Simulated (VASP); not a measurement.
# Cr (Fm-3m) in VASP: a series of runs

Cr is run at these levels: RPBE; tasks: single point, relaxation of cell and atoms.

All numbers are computed with VASP 6.6.1; they aren't measurements. Logs are shortened: lines on timing, memory, paths and dates and some standing lists are left out, and cuts for length are marked.

**1. The cell of the first run**

Symmetry: Fm-3m, No. 225, cubic system. Conventional cell: a = 3.650 Å, b = 3.650 Å, c = 3.650 Å, α = 90.00°, β = 90.00°, γ = 90.00°. Within 3.4 Å of Cr (site symmetry m-3m) lie 12 Cr at 2.58 Å.

**2. Single point, RPBE**

The input, INCAR:

```
ALGO     = Normal         # electronic algorithm
EDIFF    = 1E-6           # SCF threshold, eV
ENCUT    = 520            # plane-wave cutoff, eV
GGA      = RP             # functional
ISIF     = 2              # what is computed and relaxed
ISMEAR   = -1             # smearing method
LASPH    = T              # aspherical terms in the spheres
LCHARG   = F              # write CHGCAR
LREAL    = F              # projectors in reciprocal space
LWAVE    = F              # write WAVECAR
NBANDS   = 12             # bands
NELM     = 100            # most SCF steps
PREC     = Accurate       # precision mode
SIGMA    = 0.1            # smearing width, eV
```

The input, KPOINTS:

```
k-points
0
Gamma
  17 17 17
```

The input, POSCAR:

```
Cr
1.0
    0.0000000000      1.8252141594      1.8252141594
    1.8252141594      0.0000000000      1.8252141594
    1.8252141594      1.8252141594      0.0000000000
Cr
1
Direct
    0.0000000000      0.0000000000      0.0000000000
```

Potentials or basis: VASP PAW PBE potentials, release 64 (Cr_pv).

Command:

```bash
$ cat potpaw_PBE.64/Cr_pv/POTCAR > POTCAR
$ mpirun -np 1 vasp_std > vasp.out
```

OUTCAR:

```text
EDIFF = 1E-6
   ENCUT = 520
   GGA = RP
   ISIF = 2
   ISMEAR = -1
   LASPH = T
   LREAL = F
   NELM = 100
   PREC = Accurate

 ion  position               nearest neighbor table
   1  0.000  0.000  0.000-

  LATTYP: Found a face centered cubic cell.
 ALAT       =     3.6504283188

  Lattice vectors:

 A1 = (   0.0000000000,   1.8252141594,   1.8252141594)
 A2 = (   1.8252141594,   0.0000000000,   1.8252141594)
 A3 = (   1.8252141594,   1.8252141594,   0.0000000000)

Analysis of symmetry for initial positions (statically):
=====================================================================
 Subroutine PRICEL returns:
 Original cell was already a primitive cell.

 Routine SETGRP: Setting up the symmetry group for a
 face centered cubic supercell.

 Subroutine GETGRP returns: Found 48 space group operations
 (whereof 48 operations were pure point group operations)
 out of a pool of 48 trial point group operations.

The static configuration has the point symmetry O_h .

Analysis of symmetry for dynamics (positions and initial velocities):
=====================================================================
 Subroutine PRICEL returns:
 Original cell was already a primitive cell.

 Routine SETGRP: Setting up the symmetry group for a
 face centered cubic supercell.

 Subroutine GETGRP returns: Found 48 space group operations
 (whereof 48 operations were pure point group operations)
 out of a pool of 48 trial point group operations.

The dynamic configuration has the point symmetry O_h .

 Subroutine INISYM returns: Found 48 space group operations
 (whereof 48 operations are pure point group operations),
 and found     1 'primitive' translations

----------------------------------------------------------------------------------------

                                     Primitive cell

  volume of cell :      12.1611

  direct lattice vectors                    reciprocal lattice vectors
     0.000000000  1.825214159  1.825214159    -0.273940456  0.273940456  0.273940456
     1.825214159  0.000000000  1.825214159     0.273940456 -0.273940456  0.273940456
     1.825214159  1.825214159  0.000000000     0.273940456  0.273940456 -0.273940456

  length of vectors
     2.581242618  2.581242618  2.581242618     0.474478789  0.474478789  0.474478789

  position of ions in fractional coordinates (direct lattice)
     0.000000000  0.000000000  0.000000000

  ion indices of the primitive-cell ions
   primitive index   ion index
                 1           1
[... 72 lines left out ...]
   EDIFF  = 0.1E-05   stopping-criterion for ELM
   LREAL  =      F    real-space projection
   EDIFFG = 0.1E-04   stopping-criterion for IOM
   NSW    =      0    number of steps for IOM
   IBRION =     -1    ionic relax: 0-MD 1-quasi-New 2-CG
   NFREE  =      0    steps in history (QN), initial steepest desc. (CG)
   ISIF   =      2    stress and relaxation
   ISYM   =      2    0-nonsym 1-usesym 2-fastsym
   POTIM  = 0.5000    time-step for ionic-motion
   TEBEG  =    0.0;   TEEND  =   0.0 temperature during run
   PSTRESS=    0.0 pullay stress
   NELECT =      12.0000    total number of electrons
   NUPDOWN=      -1.0000    fix difference up-down
   EMIN   =  10.00;   EMAX   =-10.00  energy-range for DOS
   EFERMI =   0.00;   METHOD = LEGACY
   ISMEAR =    -1;   SIGMA  =   0.10  broadening in eV -4-tet -1-fermi 0-gaus
   EFERMI_NEDOS =   21; number of points for ismear=-14 and -15
   IALGO  =     38    algorithm
   IMIX   =      4    mixing-type and parameters
     AMIX     =   0.40;   BMIX     =  1.00
     AMIX_MAG =   1.60;   BMIX_MAG =  1.00
  volume/ion in A,a.u.               =      12.16        82.07
  Fermi-wavevector in a.u.,A,eV,Ry     =   1.629839  3.079949 36.142186  2.656376
  Thomas-Fermi vector in A             =   2.722239
   LORBIT       =      0    0 simple, 1 ext, 2 COOP (PROOUT), +10 PAW based schemes
   GGA     = RP    functional components
   LHFCALC =     F    Hartree Fock is set to
   AEXX    =    0.0000 exact exchange contribution
   IVDW    =     0    specifies the selected vdW correction
   LEPSILON=     F    determine dielectric tensor
   LRPA    =     F    only Hartree local field effects (RPA)
 non-spin polarized calculation
  energy-cutoff  :      520.00
  volume of cell :       12.16
 maximum number of plane-waves:       334
   NGX =  9   NGY =  9   NGZ =  9

 number of electron      12.0000002 magnetization

 Free energy of the ion-electron system (eV)
  ---------------------------------------------------
  ext. energy  EPLUGINS =         0.00000000
  ---------------------------------------------------
  free energy    TOTEN  =        -8.63250893 eV

  energy without entropy =       -8.57235654  energy(sigma->0) =       -8.60243273

 E-fermi :  10.1478     XC(G=0): -13.2462

 val. band max:       10.1339714402   @ k =   0.2941   0.2353   0.0000
 cond. band min:      10.1499843918   @ k =  -0.1176   0.1176   0.0000
 fundamental gap:      0.0160129516
 Fermi energy:        10.1477647199

 k-point     1 :       0.0000    0.0000    0.0000
  band No.  band energies     occupation
      1     -32.3501      2.00000
      2     -32.3501      2.00000
      3     -32.3501      2.00000
      4       2.7003      2.00000
      5       9.7228      1.97186
      6       9.7228      1.97186
      7       9.7228      1.97186
      8      11.4331      0.00001
      9      11.4331      0.00001
     10      17.6791      0.00000
     11      29.7538      0.00000
     12      35.2558      0.00000
[... 331 lines left out ...]
 k-point    24 :      -0.1176    0.0588    0.0000
  band No.  band energies     occupation
      1     -32.5010      2.00000
      2     -32.3883      2.00000
      3     -32.3625      2.00000
      4       3.5407      2.00000
      5       9.3433      1.99936
      6       9.9704      1.70984
      7       9.9722      1.70541
      8      11.1745      0.00007
      9      11.4848      0.00000
     10      17.6786      0.00000
     11      29.4734      0.00000
     12      31.2272      0.00000

 [... further k-points ...]
[... 5 lines left out ...]
  --------------------------------------------------------------------------------------
  -------------------------------------------------------------------------------------
  Total       -0.0325542     -0.0325542     -0.0325542     -0.0000000     -0.0000000      0.0000000
  in kB       -4.2889038     -4.2889038     -4.2889038     -0.0000000     -0.0000000      0.0000000
  external PRESSURE =      -4.2889038 kB  Pullay stress =       0.0000000 kB

 VOLUME and BASIS-vectors are now :
 -----------------------------------------------------------------------------
  energy-cutoff  :      520.00
  volume of cell :       12.16
      direct lattice vectors                 reciprocal lattice vectors
     0.000000000  1.825214159  1.825214159    -0.273940456  0.273940456  0.273940456
     1.825214159  0.000000000  1.825214159     0.273940456 -0.273940456  0.273940456
     1.825214159  1.825214159  0.000000000     0.273940456  0.273940456 -0.273940456

 POSITION                                       TOTAL-FORCE (eV/Angst)
 -----------------------------------------------------------------------------------
      0.00000      0.00000      0.00000        -0.000000     -0.000000     -0.000000
 -----------------------------------------------------------------------------------
    total drift:                               -0.000000     -0.000000     -0.000000

  FREE ENERGIE OF THE ION-ELECTRON SYSTEM (eV)
  ---------------------------------------------------
  free  energy   TOTEN  =        -8.6325089307 eV

  energy  without entropy=       -8.5723565362  energy(sigma->0) =       -8.60243273
```

OSZICAR:

```text
N       E                     dE             d eps       ncg     rms          rms(c)
DAV:   1     0.819191966255E+02    0.81919E+02   -0.71515E+03  3984   0.119E+03
DAV:   2    -0.889812658492E+01   -0.90817E+02   -0.87551E+02  4028   0.296E+02
DAV:   3    -0.101949990697E+02   -0.12969E+01   -0.12886E+01  4516   0.425E+01
DAV:   4    -0.102023609273E+02   -0.73619E-02   -0.73616E-02  4304   0.318E+00
DAV:   5    -0.102024524180E+02   -0.91491E-04   -0.91491E-04  4396   0.328E-01    0.117E+01
DAV:   6    -0.865895136752E+01    0.15435E+01   -0.40659E+00  4196   0.353E+01    0.187E+00
DAV:   7    -0.864097735008E+01    0.17974E-01   -0.87115E-02  4060   0.437E+00    0.939E-01
DAV:   8    -0.863284709477E+01    0.81303E-02   -0.39315E-03  4340   0.918E-01    0.196E-01
DAV:   9    -0.863251634414E+01    0.33075E-03   -0.88183E-04  4040   0.492E-01    0.597E-02
DAV:  10    -0.863251360392E+01    0.27402E-05   -0.23078E-05  4312   0.576E-02    0.644E-03
DAV:  11    -0.863250910081E+01    0.45031E-05   -0.11981E-06  3036   0.177E-02    0.137E-03
DAV:  12    -0.863250893066E+01    0.17015E-06   -0.23771E-08  1996   0.197E-03
   1 F= -.86325089E+01 E0= -.86024327E+01  d E =-.601524E-01
```

stdout:

```text
POSCAR found type information on POSCAR Cr
 POSCAR found :  1 types and       1 ions
 scaLAPACK will be used
 -----------------------------------------------------------------------------
|                                                                             |
|                                                                             |
|     You enforced a specific xc type in the INCAR file but a different       |
|     I HOPE YOU KNOW WHAT YOU ARE DOING!                                     |
|                                                                             |
 -----------------------------------------------------------------------------

 LDA part: xc-table for (Slater+PW92), standard interpolation
 POSCAR, INCAR and KPOINTS ok, starting setup
 FFT: planning ... GRIDC
 FFT: planning ... GRID_SOFT
 FFT: planning ... GRID
 WAVECAR not read
 entering main loop
```

Wall time 20 s (1 thread of AMD EPYC 7R43 (Zen 3), shared host); peak memory 0.1 GiB.

Results:

```
Free energy            : -8.6325 eV
Pressure               : -0.4 GPa
Band gap on the k mesh : zero (band 6 reaches 12.55 eV, above the bottom of band 7 at 9.72 eV)
```

Caveat: the PAW data sets were made with another functional, which shifts forces and pressure a little; the run has no spin polarisation.

(Part 1 of 2 ends here.)
